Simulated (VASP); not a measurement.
# CdBiO4 (F-43m) in VASP: a series of runs

CdBiO4 is run at these levels: PBE; tasks: relaxation of cell and atoms.

Program: VASP 6.6.1. These are calculated values, not measurements. Logs are shortened: lines on timing, memory, paths and dates and some standing lists are left out, and cuts for length are marked.

## Step 1: The cell of the first run

It takes space group F-43m (No. 216, cubic). Conventional cell: a = 7.382 Å, b = 7.382 Å, c = 7.382 Å, α = 90.00°, β = 90.00°, γ = 90.00°. Within 4.0 Å of Cd (site symmetry -43m) lie 12 O at 3.06 Å and 4 Bi at 3.20 Å. Bi (site symmetry -43m) has 12 O at 3.06 Å and 4 Cd at 3.20 Å within 4.0 Å. Within 3.4 Å of O (site symmetry 3m) lie 6 O at 2.61 Å and 3 Bi at 3.06 Å and 3 Cd at 3.06 Å.

The cell was generated, and may not be a known phase.

## Step 2: Relaxation of cell and atoms, PBE

File INCAR:

```
SYSTEM = CdBiO4
PREC = Accurate
ENCUT = 600
EDIFF = 1E-7
ISMEAR = 0
SIGMA = 0.1
LREAL = .FALSE.
LASPH = .TRUE.
NELM = 80
ALGO = Normal
ISIF = 3
LWAVE = .FALSE.
LCHARG = .FALSE.
GGA = PE
IBRION = 2
NSW = 90
EDIFFG = -0.04
```

File KPOINTS:

```
Automatic mesh
0
G
  4 4 4
  0 0 0
```

File POSCAR:

```
CdBiO4
1.0
    0.0000000000      3.6908157600      3.6908157600
    3.6908157600      0.0000000000      3.6908157600
    3.6908157600      3.6908157600      0.0000000000
Cd Bi O
1 1 4
Direct
    0.0000000000      0.0000000000      0.0000000000
    0.2500000000      0.2500000000      0.2500000000
    0.6249890000      0.6249890000      0.1250330100
    0.6249890000      0.6249890000      0.6249890000
    0.6249890000      0.1250330100      0.6249890000
    0.1250330100      0.6249890000      0.6249890000
```

Potentials or basis: VASP PAW PBE potentials, release 64 (Cd, Bi_d, O).

Run with:

```
> cat potpaw_PBE.64/Cd/POTCAR potpaw_PBE.64/Bi_d/POTCAR potpaw_PBE.64/O/POTCAR > POTCAR
> mpirun -np 1 vasp_std > vasp.out
```

OUTCAR:

```text
SYSTEM = CdBiO4
   PREC = Accurate
   ENCUT = 600
   EDIFF = 1E-7
   ISMEAR = 0
   LREAL = .FALSE.
   LASPH = .TRUE.
   NELM = 80
   ISIF = 3
   GGA = PE
   IBRION = 2
   NSW = 90
   EDIFFG = -0.04

 ion  position               nearest neighbor table
   1  0.000  0.000  0.000-   2 3.20   2 3.20   2 3.20   2 3.20
   2  0.250  0.250  0.250-   1 3.20   1 3.20   1 3.20   1 3.20
   3  0.625  0.625  0.125-
   4  0.625  0.625  0.625-
   5  0.625  0.125  0.625-
   6  0.125  0.625  0.625-

  LATTYP: Found a face centered cubic cell.
 ALAT       =     7.3816315200

  Lattice vectors:

 A1 = (   0.0000000000,   3.6908157600,   3.6908157600)
 A2 = (   3.6908157600,   0.0000000000,   3.6908157600)
 A3 = (   3.6908157600,   3.6908157600,   0.0000000000)

Analysis of symmetry for initial positions (statically):
=====================================================================
 Subroutine PRICEL returns:
 Original cell was already a primitive cell.

 Routine SETGRP: Setting up the symmetry group for a
 face centered cubic supercell.

 Subroutine GETGRP returns: Found 24 space group operations
 (whereof 24 operations were pure point group operations)
 out of a pool of 48 trial point group operations.

The static configuration has the point symmetry T_d .

Analysis of symmetry for dynamics (positions and initial velocities):
=====================================================================
 Subroutine PRICEL returns:
 Original cell was already a primitive cell.

 Routine SETGRP: Setting up the symmetry group for a
 face centered cubic supercell.

 Subroutine GETGRP returns: Found 24 space group operations
 (whereof 24 operations were pure point group operations)
 out of a pool of 48 trial point group operations.

The dynamic configuration has the point symmetry T_d .

 Subroutine INISYM returns: Found 24 space group operations
 (whereof 24 operations are pure point group operations),
 and found     1 'primitive' translations

----------------------------------------------------------------------------------------

                                     Primitive cell

  volume of cell :     100.5535

  direct lattice vectors                    reciprocal lattice vectors
     0.000000000  3.690815760  3.690815760    -0.135471406  0.135471406  0.135471406
     3.690815760  0.000000000  3.690815760     0.135471406 -0.135471406  0.135471406
     3.690815760  3.690815760  0.000000000     0.135471406  0.135471406 -0.135471406

  length of vectors
     5.219601704  5.219601704  5.219601704     0.234643358  0.234643358  0.234643358

  position of ions in fractional coordinates (direct lattice)
     0.000000000  0.000000000  0.000000000
     0.250000000  0.250000000  0.250000000
     0.624989000  0.624989000  0.125033010
     0.624989000  0.624989000  0.624989000
[... 54 lines left out ...]
   NGX,Y,Z   is equivalent  to a cutoff of  13.38, 13.38, 13.38 a.u.
   NGXF,Y,Z  is equivalent  to a cutoff of  26.75, 26.75, 26.75 a.u.
 SYSTEM =  CdBiO4
   PREC   = accura    normal or accurate (medium, high low for compatibility)
   ISTART =      0    job   : 0-new  1-cont  2-samecut
   ICHARG =      2    charge: 1-file 2-atom 10-const
   ISPIN  =      1    spin polarized calculation?
   LNONCOLLINEAR =      F non collinear calculations
   LSORBIT =      F    spin-orbit coupling
   LASPH  =      T    aspherical Exc in radial PAW
   ENCUT  =  600.0 eV  44.10 Ry    6.64 a.u.  10.42 10.42 10.42*2*pi/ulx,y,z
   NELM   =     80;   NELMIN=  2; NELMDL= -5     # of ELM steps
   EDIFF  = 0.1E-06   stopping-criterion for ELM
   LREAL  =      F    real-space projection
   EDIFFG = -.4E-01   stopping-criterion for IOM
   NSW    =     90    number of steps for IOM
   IBRION =      2    ionic relax: 0-MD 1-quasi-New 2-CG
   NFREE  =      1    steps in history (QN), initial steepest desc. (CG)
   ISIF   =      3    stress and relaxation
   ISYM   =      2    0-nonsym 1-usesym 2-fastsym
   POTIM  = 0.5000    time-step for ionic-motion
   TEBEG  =    0.0;   TEEND  =   0.0 temperature during run
   PSTRESS=    0.0 pullay stress
   NELECT =      51.0000    total number of electrons
   NUPDOWN=      -1.0000    fix difference up-down
   EMIN   =  10.00;   EMAX   =-10.00  energy-range for DOS
   EFERMI =   0.00;   METHOD = LEGACY
   ISMEAR =     0;   SIGMA  =   0.10  broadening in eV -4-tet -1-fermi 0-gaus
   EFERMI_NEDOS =   21; number of points for ismear=-14 and -15
   IALGO  =     38    algorithm
   IMIX   =      4    mixing-type and parameters
     AMIX     =   0.40;   BMIX     =  1.00
     AMIX_MAG =   1.60;   BMIX_MAG =  1.00
  volume/ion in A,a.u.               =      16.76       113.09
  Fermi-wavevector in a.u.,A,eV,Ry     =   1.305567  2.467164 23.191204  1.704505
  Thomas-Fermi vector in A             =   2.436427
   LORBIT       =      0    0 simple, 1 ext, 2 COOP (PROOUT), +10 PAW based schemes
   GGA     = PE    functional components
   LHFCALC =     F    Hartree Fock is set to
   AEXX    =    0.0000 exact exchange contribution
   IVDW    =     0    specifies the selected vdW correction
   LEPSILON=     F    determine dielectric tensor
   LRPA    =     F    only Hartree local field effects (RPA)
 conjugate gradient relaxation of ions
 non-spin polarized calculation
 Gauss-broadening in eV      SIGMA  =   0.10
  energy-cutoff  :      600.00
  volume of cell :      100.55
 maximum number of plane-waves:      3383
 NGX is ok and might be reduce to    42

--------------------------------------- Ionic step        1  -------------------------------------------

 number of electron      50.9999997 magnetization

 Free energy of the ion-electron system (eV)
  ---------------------------------------------------
  ext. energy  EPLUGINS =         0.00000000
  ---------------------------------------------------
  free energy    TOTEN  =       -18.45719007 eV

  energy without entropy =      -18.41159563  energy(sigma->0) =      -18.43439285

 E-fermi :   2.1306     XC(G=0): -10.1568

 val. band max:        2.0641659609   @ k =   0.5000   0.0000   0.0000
 cond. band min:       2.1309579084   @ k =   0.5000   0.2500   0.0000
 fundamental gap:      0.0667919475
 Fermi energy:         2.1306274337

 k-point     1 :       0.0000    0.0000    0.0000
  band No.  band energies     occupation
      1     -21.4156      2.00000
      2     -21.4156      2.00000
      3     -21.4156      2.00000
      4     -21.3915      2.00000
      5     -21.3915      2.00000
      6     -15.0585      2.00000
[... 412 lines left out ...]
--------------------------------------- Ionic step        5  -------------------------------------------

 number of electron      51.0000009 magnetization

 Free energy of the ion-electron system (eV)
  ---------------------------------------------------
  ext. energy  EPLUGINS =         0.00000000
  ---------------------------------------------------
  free energy    TOTEN  =       -20.10034753 eV

  energy without entropy =      -20.06920257  energy(sigma->0) =      -20.08477505

 E-fermi :   5.0536     XC(G=0): -11.6325

 val. band max:        4.9762078469   @ k =   0.2500   0.0000   0.0000
 cond. band min:       5.0616930344   @ k =   0.5000   0.2500   0.0000
 fundamental gap:      0.0854851875
 Fermi energy:         5.0536071845

 k-point     1 :       0.0000    0.0000    0.0000
  band No.  band energies     occupation
      1     -18.4264      2.00000
      2     -18.4264      2.00000
      3     -18.4264      2.00000
      4     -18.3796      2.00000
      5     -18.3796      2.00000
      6     -13.9240      2.00000
[... 286 lines left out ...]
  FREE ENERGIE OF THE ION-ELECTRON SYSTEM (eV)
  ---------------------------------------------------
  free  energy   TOTEN  =       -20.1003475335 eV

  energy  without entropy=      -20.0692025665  energy(sigma->0) =      -20.08477505

 reached required accuracy - stopping structural energy minimisation
```

CONTCAR:

```text
CdBiO4
   1.00000000000000
    -0.0000000000000000    3.3600732665421229    3.3600732665421229
     3.3600732665421229   -0.0000000000000000    3.3600732665421229
     3.3600732665421229    3.3600732665421229   -0.0000000000000000
  Cd              Bi              O
     1     1     4
Direct
     0.0000000000000000    0.0000000000000000    0.0000000000000000
     0.2500000000000000    0.2500000000000000    0.2500000000000000
     0.6253686865443119    0.6253686865443119    0.1238939503670650
     0.6253686865443119    0.6253686865443119    0.6253686865443119
     0.6253686865443119    0.1238939503670650    0.6253686865443119
     0.1238939503670650    0.6253686865443119    0.6253686865443119

  0.00000000E+00  0.00000000E+00  0.00000000E+00
  0.00000000E+00  0.00000000E+00  0.00000000E+00
  0.00000000E+00  0.00000000E+00  0.00000000E+00
  0.00000000E+00  0.00000000E+00  0.00000000E+00
  0.00000000E+00  0.00000000E+00  0.00000000E+00
  0.00000000E+00  0.00000000E+00  0.00000000E+00
```

Run time: 2.8 min. Hardware: 1 thread of Intel Xeon 8481C, shared host; peak memory 0.28 GiB.

Results:

```
Free energy                           : -20.1003 eV
Relaxed volume                        : 12.65 Å³/atom
Relaxed cell                          : a = 4.752 Å, b = 4.752 Å, c = 4.752 Å, α = 60.00°, β = 60.00°, γ = 60.00°
Space group after relaxing (to 0.1 Å) : F-43m (No. 216)
Energy gained by relaxing             : 273.9 meV/atom
Ionic steps                           : 5
Pressure after relaxing               : -0.2 GPa
Band gap on the k mesh                : zero (an odd number of electrons rules out a gap without spin polarisation)
```

Step by step:
```csv
step,energy change (eV),largest force (eV/Å),pressure (GPa),volume (Å³)
1,0.0000,0.0282,-16.04,100.55
2,-1.6196,0.0563,-3.13,78.06
3,-1.6426,0.0599,-0.18,75.89
4,-1.6422,0.0607,0.49,75.44
5,-1.6432,0.0266,-0.16,75.87
```

Final structure:
```
Cd Bi O
1.0
     0.00000    3.36007    3.36007
     3.36007    0.00000    3.36007
     3.36007    3.36007    0.00000
Cd Bi O
1 1 4
Direct
  0.00000 0.00000 0.00000
  0.25000 0.25000 0.25000
  0.62537 0.62537 0.12389
  0.62537 0.62537 0.62537
  0.62537 0.12389 0.62537
  0.12389 0.62537 0.62537
```

Levels at points of the mesh, in eV from the Fermi level:
```
           k point  band 23  band 24  band 25  band 26  band 27  band 28
(0.00, 0.00, 0.00)    -0.18    -0.18     0.48     0.48     0.48     1.13
(0.50, 0.00, 0.00)    -1.78    -1.61    -0.21    -0.15     0.54     0.54
(0.50, 0.50, 0.00)    -1.68    -1.61    -1.54     0.44     0.44     0.93
```

Caveat: the k points lie up to 0.40 Å⁻¹ apart in the final cell, too coarse for converged energies and pressures of a metal; the volume moved by over 15 % at a fixed basis, so the end points are rough; spin-orbit coupling is left out, which moves the levels of the heavy elements; an odd number of electrons without spin polarisation forces a metal; a magnetic or distorted state may lie lower.

## Step 3: Relaxation of cell and atoms, PBE

This run uses another cell than the first one, of 12.62 Å³/atom.

File INCAR:

```
PREC = Accurate
ENCUT = 600
EDIFF = 1E-7
ISMEAR = 0
SIGMA = 0.1
LREAL = False
LASPH = True
NELM = 60
ALGO = Normal
ISIF = 3
LWAVE = False
LCHARG = False
GGA = PE
IBRION = 2
NSW = 100
EDIFFG = -0.01
```

File KPOINTS:

```
regular mesh
0
Gamma
  10 10 10
```

File POSCAR:

```
CdBiO4
1.0
    0.0000000000      3.3577520494      3.3577520494
    3.3577520494      0.0000000000      3.3577520494
    3.3577520494      3.3577520494      0.0000000000
Cd Bi O
1 1 4
Direct
    0.0000000000      0.0000000000      0.0000000000
    0.7500000000      0.7500000000      0.7500000000
    0.3743964701      0.3743964701      0.3743964701
    0.3743964701      0.8768105896      0.3743964701
    0.8768105896      0.3743964701      0.3743964701
    0.3743964701      0.3743964701      0.8768105896
```

Potentials or basis: VASP PAW PBE potentials, release 64 (Cd, Bi_d, O).

Run with:

```
> cat potpaw_PBE.64/Cd/POTCAR potpaw_PBE.64/Bi_d/POTCAR potpaw_PBE.64/O/POTCAR > POTCAR
> mpirun -np 1 vasp_std > vasp.out
```

Run time: 4.3 min. Hardware: 1 thread of Intel Xeon 8481C, shared host; peak memory 0.34 GiB.

Results (log left out):

| Quantity | Value |
| --- | --- |
| Free energy | -20.0773 eV |
| Relaxed volume | 12.64 Å³/atom |
| Relaxed cell | a = 4.751 Å, b = 4.751 Å, c = 4.751 Å, α = 60.00°, β = 60.00°, γ = 60.00° |
| Space group after relaxing (to 0.1 Å) | F-43m (No. 216) |
| Energy gained by relaxing | 0.1 meV/atom |
| Ionic steps | 3 |
| Pressure after relaxing | -0.1 GPa |
| Largest force after relaxing | 0.004 eV/Å |
| Band gap on the k mesh | zero (an odd number of electrons rules out a gap without spin polarisation) |

Forces in eV/Å, atoms in the order of the input:
```
Cd   0.000  0.000  0.000
Bi   0.000  0.000  0.000
O   -0.002 -0.002 -0.002
O    0.002 -0.002  0.002
O   -0.002  0.002  0.002
O    0.002  0.002 -0.002
```

Step by step:
```tsv
step	energy change (eV)	largest force (eV/Å)	pressure (GPa)	volume (Å³)
1	0.0000	0.0603	0.08	75.71
2	-0.0005	0.0287	-0.02	75.78
3	-0.0007	0.0036	-0.10	75.83
```

Final structure:
```
Cd Bi O
1.0
     0.00000    3.35950    3.35950
     3.35950    0.00000    3.35950
     3.35950    3.35950    0.00000
Cd Bi O
1 1 4
Direct
  0.00000 0.00000 0.00000
  0.75000 0.75000 0.75000
  0.37395 0.37395 0.37395
  0.37395 0.87816 0.37395
  0.87816 0.37395 0.37395
  0.37395 0.37395 0.87816
```

Levels at points of the mesh, in eV from the Fermi level:
| k point | band 23 | band 24 | band 25 | band 26 | band 27 | band 28 |
| --- | --- | --- | --- | --- | --- | --- |
| (0.00, 0.00, 0.00) | -0.17 | -0.17 | 0.48 | 0.48 | 0.48 | 1.17 |
| (0.50, 0.00, 0.00) | -1.76 | -1.61 | -0.19 | -0.14 | 0.54 | 0.54 |
| (0.50, 0.50, 0.00) | -1.68 | -1.57 | -1.56 | 0.43 | 0.43 | 0.98 |

Caveat: spin-orbit coupling is left out, which moves the levels of the heavy elements; an odd number of electrons without spin polarisation forces a metal; a magnetic or distorted state may lie lower.

The gap in the log of VASP goes by the Fermi energy; the results here count the filled bands.